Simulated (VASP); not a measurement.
TiO2, 6 atoms in the cell. The structure is tetragonal, space group P4_2/mnm (No. 136). The conventional cell has a = 4.643 Å, b = 4.643 Å, c = 2.964 Å, α = 90.00°, β = 90.00°, γ = 90.00°. Within 2.6 Å of Ti (site symmetry mmm) lie 6 O at 1.96 to 2.00 Å. O (site symmetry m2m) has 3 Ti at 1.96 to 2.00 Å and 1 O at 2.56 Å within 2.6 Å. 

- Program: VASP 6.6.1
- Task: single point
- Functional: PBE
- Potentials or basis: VASP PAW PBE potentials, release 64 (Ti_sv, O)
- Cutoff: 600 eV
- k mesh: 6 × 6 × 10
- Occupations: gaussian, width 0.02 eV
- Spin: no spin polarisation
- Dipole correction: no
- Further INCAR settings: ALGO = Normal; EDIFF = 1e-06; NBANDS = 33

Potentials or basis: VASP PAW PBE potentials, release 64 (Ti_sv, O).

Command:

```console
$ cat potpaw_PBE.64/Ti_sv/POTCAR potpaw_PBE.64/O/POTCAR > POTCAR
$ mpirun -np 1 vasp_std > vasp.out
```

Hardware: 1 thread of Intel Xeon 8481C (shared host).

Problem. How long does it take, and how much memory?

Solution. Run time: 120 s on 1 thread of Intel Xeon 8481C, on a shared host, peak memory 0.27 GiB. Counts: scf iterations 18, k points 60.
